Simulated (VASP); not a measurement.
# InSe in VASP: single point with PBEsol

Aim: the single point of InSe with PBEsol.

Program: VASP 6.6.1. These are calculated values, not measurements. Logs are shortened: lines on timing, memory, paths and dates and some standing lists are left out, and cuts for length are marked.

## Step 1: The cell of the first run

The cell holds a slab with vacuum, 4 atoms: a = 4.068 Å, b = 4.068 Å, c = 30.580 Å, α = 90.00°, β = 90.00°, γ = 120.00°.

## Step 2: Single point, PBEsol

INCAR

```
PREC = Accurate
ENCUT = 400
EDIFF = 1E-6
ISMEAR = 0
SIGMA = 0.04
LREAL = F
LASPH = T
NELM = 120
ALGO = Normal
ISIF = 2
LWAVE = F
LCHARG = F
LDIPOL = T
IDIPOL = 3
DIPOL = 0.5 0.5 0.335
GGA = PS
NBANDS = 27
GGA_COMPAT = F
NELMDL = -8
```

KPOINTS

```
Automatic mesh
0
Gamma
  12 12 1
```

POSCAR

```
InSe
1.0
    4.0684316659      0.0000000000      0.0000000000
   -2.0342158330      3.5233651762      0.0000000000
    0.0000000000      0.0000000000     30.5800000000
Se In
2 2
Direct
    0.6666666667      0.3333333333      0.2489748466
    0.6666666667      0.3333333333      0.4214089060
    0.3333333333      0.6666666667      0.2895577729
    0.3333333333      0.6666666667      0.3807736524
```

Potentials or basis: VASP PAW PBE potentials, release 64 (Se, In_d).

On the command line:

```bash
cat potpaw_PBE.64/Se/POTCAR potpaw_PBE.64/In_d/POTCAR > POTCAR
mpirun -np 1 vasp_std > vasp.out
```

OUTCAR:

```text
PREC = Accurate
   ENCUT = 400
   EDIFF = 1E-6
   ISMEAR = 0
   LREAL = F
   LASPH = T
   NELM = 120
   ISIF = 2
   GGA = PS
   NELMDL = -8

 ion  position               nearest neighbor table
   1  0.667  0.333  0.249-   3 2.66   3 2.66   3 2.66
   2  0.667  0.333  0.421-   4 2.66   4 2.66   4 2.66
   3  0.333  0.667  0.290-   1 2.66   1 2.66   1 2.66   4 2.79
   4  0.333  0.667  0.381-   2 2.66   2 2.66   2 2.66   3 2.79

  LATTYP: Found a hexagonal cell.
 ALAT       =     4.0684316659
 C/A-ratio  =     7.5164098875

  Lattice vectors:

 A1 = (   4.0684316659,   0.0000000000,   0.0000000000)
 A2 = (  -2.0342158330,   3.5233651762,   0.0000000000)
 A3 = (   0.0000000000,   0.0000000000,  30.5800000000)

Analysis of symmetry for initial positions (statically):
=====================================================================
 Subroutine PRICEL returns:
 Original cell was already a primitive cell.

 Routine SETGRP: Setting up the symmetry group for a
 hexagonal supercell.

 Subroutine GETGRP returns: Found  6 space group operations
 (whereof  6 operations were pure point group operations)
 out of a pool of 24 trial point group operations.

The static configuration has the point symmetry C_3v.

Analysis of symmetry for dynamics (positions and initial velocities):
=====================================================================
 Subroutine PRICEL returns:
 Original cell was already a primitive cell.

 Routine SETGRP: Setting up the symmetry group for a
 hexagonal supercell.

 Subroutine GETGRP returns: Found  6 space group operations
 (whereof  6 operations were pure point group operations)
 out of a pool of 24 trial point group operations.

The dynamic configuration has the point symmetry C_3v.

 Subroutine INISYM returns: Found  6 space group operations
 (whereof  6 operations are pure point group operations),
 and found     1 'primitive' translations

----------------------------------------------------------------------------------------

                                     Primitive cell

  volume of cell :     438.3512

  direct lattice vectors                    reciprocal lattice vectors
     4.068431666  0.000000000  0.000000000     0.245794960  0.141909787  0.000000000
    -2.034215833  3.523365176  0.000000000     0.000000000  0.283819573  0.000000000
     0.000000000  0.000000000 30.580000000     0.000000000  0.000000000  0.032701112

  length of vectors
     4.068431666  4.068431666 30.580000000     0.283819573  0.283819573  0.032701112

  position of ions in fractional coordinates (direct lattice)
     0.666666667  0.333333333  0.248974847
     0.666666667  0.333333333  0.421408906
     0.333333333  0.666666667  0.289557773
     0.333333333  0.666666667  0.380773652

  ion indices of the primitive-cell ions
   primitive index   ion index
                 1           1
                 2           2
                 3           3
                 4           4

----------------------------------------------------------------------------------------

 KPOINTS: Automatic mesh

Automatic generation of k-mesh.
 Grid dimensions read from file:
 generate k-points for:   12   12    1

 Generating k-lattice:

  Cartesian coordinates                     Fractional coordinates (reciprocal lattice)
     0.020482913  0.011825816  0.000000000     0.083333333  0.000000000  0.000000000
     0.000000000  0.023651631  0.000000000     0.000000000  0.083333333  0.000000000
     0.000000000  0.000000000  0.032701112     0.000000000  0.000000000  1.000000000

  Length of vectors
     0.023651631  0.023651631  0.032701112

  Shift w.r.t. Gamma in fractional coordinates (k-lattice)
     0.000000000  0.000000000  0.000000000

 Subroutine IBZKPT returns following result:
 ===========================================

 Found     19 irreducible k-points:

 Following reciprocal coordinates:
            Coordinates               Weight
  0.000000  0.000000  0.000000      1.000000
  0.083333 -0.000000  0.000000      6.000000
  0.166667  0.000000  0.000000      6.000000
  0.250000 -0.000000  0.000000      6.000000
  0.333333 -0.000000  0.000000      6.000000
  0.416667 -0.000000  0.000000      6.000000
[... 11 lines left out ...]
  0.333333  0.250000  0.000000     12.000000
  0.333333  0.333333  0.000000      2.000000
   k-points           NKPTS =     19   k-points in BZ     NKDIM =     19   number of bands    NBANDS=     27
   number of dos      NEDOS =    301   number of ions     NIONS =      4
   total plane-waves  NPLWV = 156800
   dimension x,y,z NGX =    28 NGY =   28 NGZ =  200
   dimension x,y,z NGXF=    56 NGYF=   56 NGZF=  400
   ions per type =               2   2
   NGX,Y,Z   is equivalent  to a cutoff of  11.44, 11.44, 10.87 a.u.
   NGXF,Y,Z  is equivalent  to a cutoff of  22.88, 22.88, 21.75 a.u.
 SYSTEM =  unknown system
   PREC   = accura    normal or accurate (medium, high low for compatibility)
   ISTART =      0    job   : 0-new  1-cont  2-samecut
   ICHARG =      2    charge: 1-file 2-atom 10-const
   ISPIN  =      1    spin polarized calculation?
   LNONCOLLINEAR =      F non collinear calculations
   LSORBIT =      F    spin-orbit coupling
   LASPH  =      T    aspherical Exc in radial PAW
   ENCUT  =  400.0 eV  29.40 Ry    5.42 a.u.   6.63  6.63 49.87*2*pi/ulx,y,z
   NELM   =    120;   NELMIN=  2; NELMDL= -8     # of ELM steps
   EDIFF  = 0.1E-05   stopping-criterion for ELM
   LREAL  =      F    real-space projection
   EDIFFG = 0.1E-04   stopping-criterion for IOM
   NSW    =      0    number of steps for IOM
   IBRION =     -1    ionic relax: 0-MD 1-quasi-New 2-CG
   NFREE  =      0    steps in history (QN), initial steepest desc. (CG)
   ISIF   =      2    stress and relaxation
   ISYM   =      2    0-nonsym 1-usesym 2-fastsym
   POTIM  = 0.5000    time-step for ionic-motion
   TEBEG  =    0.0;   TEEND  =   0.0 temperature during run
   PSTRESS=    0.0 pullay stress
   NELECT =      38.0000    total number of electrons
   NUPDOWN=      -1.0000    fix difference up-down
   EMIN   =  10.00;   EMAX   =-10.00  energy-range for DOS
   EFERMI =   0.00;   METHOD = LEGACY
   ISMEAR =     0;   SIGMA  =   0.04  broadening in eV -4-tet -1-fermi 0-gaus
   EFERMI_NEDOS =   21; number of points for ismear=-14 and -15
   IALGO  =     38    algorithm
   IMIX   =      4    mixing-type and parameters
     AMIX     =   0.40;   BMIX     =  1.00
     AMIX_MAG =   1.60;   BMIX_MAG =  1.00
  volume/ion in A,a.u.               =     109.59       739.53
  Fermi-wavevector in a.u.,A,eV,Ry     =   0.724539  1.369181  7.142477  0.524957
  Thomas-Fermi vector in A             =   1.815034
   LORBIT       =      0    0 simple, 1 ext, 2 COOP (PROOUT), +10 PAW based schemes
   GGA     = PS    functional components
   LHFCALC =     F    Hartree Fock is set to
   AEXX    =    0.0000 exact exchange contribution
   IVDW    =     0    specifies the selected vdW correction
   LEPSILON=     F    determine dielectric tensor
   LRPA    =     F    only Hartree local field effects (RPA)
 non-spin polarized calculation
 Gauss-broadening in eV      SIGMA  =   0.04
  energy-cutoff  :      400.00
  volume of cell :      438.35
 maximum number of plane-waves:      8055
 NGX is ok and might be reduce to    28
   NGX = 13   NGY = 13   NGZ = 99

 dipolmoment           0.000000      0.000000     -0.000000 electrons x Angstroem

 number of electron      37.9999994 magnetization

 dipolmoment           0.000000      0.000000      0.000266 electrons x Angstroem

 Free energy of the ion-electron system (eV)
  ---------------------------------------------------
  ext. energy  EPLUGINS =         0.00000000
  ---------------------------------------------------
  free energy    TOTEN  =       -15.53923560 eV

  energy without entropy =      -15.53923560  energy(sigma->0) =      -15.53923560

 E-fermi :  -3.2512     XC(G=0):  -2.7579

 val. band max:       -3.4315549916   @ k =   0.0833   0.0833   0.0000
 cond. band min:      -2.1263392815   @ k =   0.0000   0.0000   0.0000
 fundamental gap:      1.3052157101
 Fermi energy:        -3.2511848498

 k-point     1 :       0.0000    0.0000    0.0000
  band No.  band energies     occupation
      1     -17.5124      2.00000
      2     -17.3173      2.00000
      3     -17.3173      2.00000
      4     -17.2311      2.00000
      5     -17.2311      2.00000
      6     -17.2223      2.00000
[... 19 lines left out ...]
     26       2.5798      0.00000
     27       2.5841      0.00000

 k-point     2 :       0.0833   -0.0000    0.0000
  band No.  band energies     occupation
      1     -17.5124      2.00000
      2     -17.3412      2.00000
      3     -17.3163      2.00000
      4     -17.2626      2.00000
      5     -17.2265      2.00000
      6     -17.2243      2.00000
[... 19 lines left out ...]
     26       2.3984      0.00000
     27       2.6641      0.00000

 k-point     3 :       0.1667    0.0000    0.0000
  band No.  band energies     occupation
      1     -17.5164      2.00000
      2     -17.3937      2.00000
      3     -17.3329      2.00000
      4     -17.3144      2.00000
      5     -17.2294      2.00000
      6     -17.2140      2.00000
[... 19 lines left out ...]
     26       2.5051      0.00000
     27       2.8986      0.00000

 k-point     4 :       0.2500   -0.0000    0.0000
  band No.  band energies     occupation
      1     -17.5384      2.00000
      2     -17.4348      2.00000
      3     -17.4080      2.00000
      4     -17.3133      2.00000
      5     -17.2362      2.00000
      6     -17.1969      2.00000
[... 19 lines left out ...]
     26       2.7469      0.00000
     27       3.2876      0.00000
[... 366 lines left out ...]
      4     -17.3278      2.00000
      5     -17.2319      2.00000
      6     -17.1805      2.00000
[... 19 lines left out ...]
     26       3.7801      0.00000
     27       4.0727      0.00000

 k-point    18 :       0.3333    0.2500    0.0000
  band No.  band energies     occupation
      1     -17.6218      2.00000
      2     -17.5280      2.00000
      3     -17.4478      2.00000
      4     -17.3319      2.00000
      5     -17.2287      2.00000
      6     -17.1807      2.00000
[... 19 lines left out ...]
     26       4.0805      0.00000
     27       4.2997      0.00000

 k-point    19 :       0.3333    0.3333    0.0000
  band No.  band energies     occupation
      1     -17.6244      2.00000
      2     -17.5323      2.00000
      3     -17.4475      2.00000
      4     -17.3349      2.00000
      5     -17.2239      2.00000
      6     -17.1849      2.00000
[... 19 lines left out ...]
     26       3.9526      0.00000
     27       4.4622      0.00000

------------------------ aborting loop because EDIFF is reached ----------------------------------------

 vacuum level on the upper side and lower side of the slab       (xc-potential included)        -0.006        -0.009

  FORCE on cell =-STRESS in cart. coord.  units (eV):
  Direction    XX          YY          ZZ          XY          YZ          ZX
  --------------------------------------------------------------------------------------
  -------------------------------------------------------------------------------------
  Total       -1.0159247     -1.0159247     -0.1556496      0.0000000     -0.0000000     -0.0000000
  in kB       -3.7132136     -3.7132136     -0.5689007      0.0000000     -0.0000000     -0.0000000
  external PRESSURE =      -2.6651093 kB  Pullay stress =       0.0000000 kB

 VOLUME and BASIS-vectors are now :
 -----------------------------------------------------------------------------
  energy-cutoff  :      400.00
  volume of cell :      438.35
      direct lattice vectors                 reciprocal lattice vectors
     4.068431666  0.000000000  0.000000000     0.245794960  0.141909787  0.000000000
    -2.034215833  3.523365176  0.000000000     0.000000000  0.283819573  0.000000000
     0.000000000  0.000000000 30.580000000     0.000000000  0.000000000  0.032701112

 POSITION                                       TOTAL-FORCE (eV/Angst)
 -----------------------------------------------------------------------------------
      2.03422      1.17446      7.61365         0.000000      0.000000     -0.027458
      2.03422      1.17446     12.88668         0.000000      0.000000      0.017390
     -0.00000      2.34891      8.85468        -0.000000      0.000000      0.085964
     -0.00000      2.34891     11.64406         0.000000      0.000000     -0.075897
 -----------------------------------------------------------------------------------
    total drift:                               -0.000000      0.000000     -0.000118

  FREE ENERGIE OF THE ION-ELECTRON SYSTEM (eV)
  ---------------------------------------------------
  free  energy   TOTEN  =       -15.5392355986 eV

  energy  without entropy=      -15.5392355986  energy(sigma->0) =      -15.53923560

 vacuum level on the upper side and lower side of the slab         2.459         2.455
```

Run time: 9.2 min. Hardware: 1 thread of Intel Xeon 8481C, shared host; peak memory 0.47 GiB.

Results:

```yaml
Free_energy: -15.5392 eV
Largest_force: 0.086 eV/Å
Band_gap_on_the_k_mesh: 1.31 eV (least direct gap 1.39 eV)
```

Forces on the atoms (eV/Å):
```
Se   0.000  0.000 -0.027
Se   0.000  0.000  0.017
In   0.000  0.000  0.086
In   0.000  0.000 -0.076
```

Caveat: the PAW data sets were made with another functional, which shifts forces and pressure a little; spin-orbit coupling is left out, which moves the levels of the heavy elements.
